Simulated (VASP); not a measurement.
A run of VASP 6.6.1 is set up as follows.

POSCAR

```
CsBr
1.0
    0.0000000000      4.0917654322      4.0917654322
    4.0917654322      0.0000000000      4.0917654322
    4.0917654322      4.0917654322      0.0000000000
Cs Br
1 1
Direct
    0.0000000000      0.0000000000      0.0000000000
    0.2500000000      0.2500000000      0.2500000000
```

The input INCAR.step1:

```
PREC = Accurate ; ENCUT = 400
EDIFF = 1E-5 ; ISMEAR = 0
SIGMA = 0.01 ; LREAL = F
LASPH = T ; NELM = 120
ALGO = Normal ; ISIF = 2
LWAVE = T ; LCHARG = F
NBANDS = 15 ; GGA = PE
GGA_COMPAT = F
```

The input INCAR.step2:

```
PREC = Accurate ; ENCUT = 400
EDIFF = 1E-6 ; ISMEAR = 0
SIGMA = 0.01 ; LREAL = F
LASPH = T ; NELM = 120
ALGO = Normal ; ISIF = 2
LWAVE = F ; LCHARG = F
GGA = PE ; LHFCALC = T
AEXX = 0.05 ; HFSCREEN = 0.1
PRECFOCK = Normal ; NBANDS = 15
ISTART = 1 ; GGA_COMPAT = F
```

The input KPOINTS:

```
regular mesh
0
Gamma
  2 2 2
```

Potentials or basis: VASP PAW PBE potentials, release 64 (Cs_sv, Br).

Command:

```sh
$ cat potpaw_PBE.64/Cs_sv/POTCAR potpaw_PBE.64/Br/POTCAR > POTCAR
$ cp INCAR.step1 INCAR
$ mpirun -np 1 vasp_std > vasp.out
$ cp INCAR.step2 INCAR
$ mpirun -np 1 vasp_std > vasp.out
```

(1) Estimate the band gap on the k mesh.

(2) What does it give for the pressure?

Answers

(1) 4.25 eV (least direct gap 4.43 eV).

(2) 0.0 GPa.

Caveat: the k points lie up to 0.66 Å⁻¹ apart; the structure was generated, so it needn't be the stable form of CsBr; the PAW data sets were made with another functional, which shifts forces and pressure a little; spin-orbit coupling is left out, which moves the levels of the heavy elements.

Timing: the VASP run behind this (2 atoms in its input) took 69 s of wall time on one MPI rank of Intel Xeon 8259CL. The host was shared, so the time is rough.
